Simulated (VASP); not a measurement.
# ZrB2 (P6/mmm) in VASP: settings compared, part 2 of 2

VASP 6.6.1. The steps go on from the part before.

**5. Relaxation of shape and atoms at fixed volume, PBEsol+D3(BJ) (volume scaled by 1.02)**

File INCAR:

```
SYSTEM = ZrB2
  PREC = Accurate
  ENCUT = 600
  EDIFF = 1E-6
  ISMEAR = 0
  SIGMA = 0.05
  LREAL = .FALSE.
  LASPH = .TRUE.
  NELM = 100
  ALGO = Normal
  ISIF = 4
  LWAVE = .FALSE.
  LCHARG = .FALSE.
  GGA = PS
  IVDW = 12
  IBRION = 2
  NSW = 60
  EDIFFG = -0.01
```

File KPOINTS:

```
regular mesh
0
G
  8 8 8
  0 0 0
```

File POSCAR:

```
ZrB2
1.0
    3.1537478226      0.0000000000      0.0000000000
   -1.5768739113      2.7312257315      0.0000000000
    0.0000000000      0.0000000000      3.4925264089
Zr B
1 2
Direct
    0.0000000000      0.0000000000      0.0000000000
    0.3333333333      0.6666666667      0.5000000000
    0.6666666667      0.3333333333      0.5000000000
```

Potentials or basis: VASP PAW PBE potentials, release 64 (Zr_sv, B).

Command:

```
$ cat potpaw_PBE.64/Zr_sv/POTCAR potpaw_PBE.64/B/POTCAR > POTCAR
$ mpirun -np 1 vasp_std > vasp.out
```

OUTCAR:

```text
SYSTEM = ZrB2
   PREC = Accurate
   ENCUT = 600
   EDIFF = 1E-6
   ISMEAR = 0
   LREAL = .FALSE.
   LASPH = .TRUE.
   NELM = 100
   ISIF = 4
   GGA = PS
   IVDW = 12
   IBRION = 2
   NSW = 60
   EDIFFG = -0.01
 IVDW          = 12

 ion  position               nearest neighbor table
   1  0.000  0.000  0.000-   2 2.52   3 2.52   2 2.52   3 2.52   2 2.52   2 2.52   3 2.52   3 2.52
                             3 2.52   3 2.52   2 2.52   2 2.52
[... 642 lines left out ...]

  FORCE on cell =-STRESS in cart. coord.  units (eV):
  Direction    XX          YY          ZZ          XY          YZ          ZX
  --------------------------------------------------------------------------------------
  -------------------------------------------------------------------------------------
  Total      -0.86032    -0.86032    -0.86343    -0.00000     0.00000    -0.00000
  in kB     -45.81912   -45.81912   -45.98485    -0.00000     0.00000    -0.00000
  external pressure =      -45.87 kB  Pullay stress =        0.00 kB

 VOLUME and BASIS-vectors are now :
 -----------------------------------------------------------------------------
  energy-cutoff  :      600.00
  volume of cell :       30.08
      direct lattice vectors                 reciprocal lattice vectors
     3.152557230  0.000000000 -0.000000000     0.317202806  0.183137126 -0.000000000
    -1.576278615  2.730194648  0.000000000    -0.000000000  0.366274251 -0.000000000
     0.000000000  0.000000000  3.495164877     0.000000000  0.000000000  0.286109536

 POSITION                                       TOTAL-FORCE (eV/Angst)
 -----------------------------------------------------------------------------------
      3.15256      0.00000      3.49516         0.000000      0.000000     -0.000000
     -0.00000      1.82013      1.74758        -0.000000      0.000000      0.000000
      1.57628      0.91006      1.74758         0.000000     -0.000000     -0.000000
 -----------------------------------------------------------------------------------
    total drift:                               -0.000000      0.000000      0.000000

  FREE ENERGIE OF THE ION-ELECTRON SYSTEM (eV)
  ---------------------------------------------------
  free  energy   TOTEN  =       -27.5193539282 eV

  energy  without entropy=      -27.5186999200  energy(sigma->0) =      -27.51902692

 reached required accuracy - stopping structural energy minimisation
```

OSZICAR:

```text
N       E                     dE             d eps       ncg     rms          rms(c)
DAV:   1     0.119182267543E+03    0.11918E+03   -0.10880E+04  1300   0.156E+03
DAV:   2    -0.226741911639E+02   -0.14186E+03   -0.13632E+03  1518   0.352E+02
DAV:   3    -0.288132057930E+02   -0.61390E+01   -0.60471E+01  2050   0.646E+01
DAV:   4    -0.289613370175E+02   -0.14813E+00   -0.14805E+00  1639   0.913E+00
DAV:   5    -0.289648666985E+02   -0.35297E-02   -0.35296E-02  2031   0.117E+00    0.233E+01
DAV:   6    -0.264472420561E+02    0.25176E+01   -0.71952E+00  1578   0.196E+01    0.978E+00
DAV:   7    -0.264053468434E+02    0.41895E-01   -0.84702E-01  1972   0.615E+00    0.338E+00
DAV:   8    -0.264034149358E+02    0.19319E-02   -0.91273E-02  1556   0.286E+00    0.781E-01
DAV:   9    -0.264012283231E+02    0.21866E-02   -0.13295E-02  1648   0.982E-01    0.134E-01
DAV:  10    -0.264011887865E+02    0.39537E-04   -0.70893E-04  1660   0.248E-01    0.404E-02
DAV:  11    -0.264011969503E+02   -0.81638E-05   -0.24694E-05  1771   0.566E-02    0.137E-02
DAV:  12    -0.264011968719E+02    0.78349E-07   -0.14598E-06  1127   0.143E-02
   1 F= -.27519329E+02 E0= -.27519003E+02  d E =-.275193E+02
       N       E                     dE             d eps       ncg     rms          rms(c)
DAV:   1    -0.264012905764E+02   -0.93626E-04   -0.42523E-03  1375   0.657E-01    0.463E-02
DAV:   2    -0.264012491526E+02    0.41424E-04   -0.96096E-05  1495   0.844E-02    0.255E-02
DAV:   3    -0.264012324749E+02    0.16678E-04   -0.44109E-05  1485   0.593E-02    0.537E-03
DAV:   4    -0.264012324430E+02    0.31880E-07   -0.86616E-07   965   0.858E-03
   2 F= -.27519354E+02 E0= -.27519027E+02  d E =-.254017E-04
```

Wall time 37 s (1 thread of AMD EPYC 9R45 (Zen 5), shared host); peak memory 0.15 GiB.

Results:

| Quantity | Value |
| --- | --- |
| Free energy | -27.5194 eV |
| Energy gained by relaxing | 0.0 meV/atom |
| Ionic steps | 2 |
| Pressure after relaxing | -4.6 GPa |
| Band gap on the k mesh | zero (band 9 reaches 11.19 eV, above the bottom of band 10 at 10.61 eV) |
| Dispersion energy per atom | -0.373 eV |

Final structure:
```cif
data_structure
_symmetry_space_group_name_H-M 'P 1'
_symmetry_Int_Tables_number 1
_cell_length_a 3.1526
_cell_length_b 3.1526
_cell_length_c 3.4952
_cell_angle_alpha 90.000
_cell_angle_beta 90.000
_cell_angle_gamma 120.000
_cell_volume 30.08
loop_
_atom_site_label
_atom_site_type_symbol
_atom_site_fract_x
_atom_site_fract_y
_atom_site_fract_z
_atom_site_occupancy
Zr1 Zr 0.00000 0.00000 0.00000 1
B1 B 0.33333 0.66667 0.50000 1
B2 B 0.66667 0.33333 0.50000 1
```

Levels at points of the mesh, in eV from the Fermi level:
```csv
k point,band 7,band 8,band 9,band 10,band 11,band 12
"(0.00, 0.00, 0.00)",-2.63,-2.58,-2.20,3.56,3.56,4.43
"(0.50, 0.00, 0.00)",-3.87,-3.00,-2.70,2.38,2.44,5.13
"(0.00, 0.00, 0.50)",-0.90,-0.90,0.34,0.34,0.86,0.86
"(0.50, 0.00, 0.50)",-4.64,-4.14,-1.87,3.98,4.25,5.54
```

Caveat: the PAW data sets were made with another functional, which shifts forces and pressure a little; pairwise dispersion overbinds metals, which lowers pressure and volume.

**6. Summary**

| level | cell | gap on the mesh (eV) | pressure (GPa) |
| --- | --- | --- | --- |
| PBE+D4 | relaxed from a = 3.144, b = 3.144, c = 3.483 Å, angles 90.0, 90.0, 120.0°, 3 atoms | none | 2.5 |
| revPBE | relaxed from a = 3.144, b = 3.144, c = 3.499 Å, angles 90.0, 90.0, 120.0°, 3 atoms | none | 10.3 |
| PBE+D4 | relaxed from a = 3.156, b = 3.156, c = 3.490 Å, angles 90.0, 90.0, 120.0°, 3 atoms | none | 0.2 |
| PBEsol+D3(BJ) | relaxed from a = 3.154, b = 3.154, c = 3.493 Å, angles 90.0, 90.0, 120.0°, 3 atoms | none | -4.6 |

Alike in all rows: task relaxation of shape and atoms at fixed volume; potentials or basis VASP PAW PBE potentials, release 64 (Zr_sv, B); no spin polarisation; k mesh 8 × 8 × 8; cutoff (eV) 600; smearing gaussian 0.05 eV.

Caveats: pairwise dispersion overbinds metals, which lowers pressure and volume (some runs); the PAW data sets were made with another functional, which shifts forces and pressure a little (some runs).

Total energies depend on the potentials used, so only differences within one code and one set of settings carry meaning.
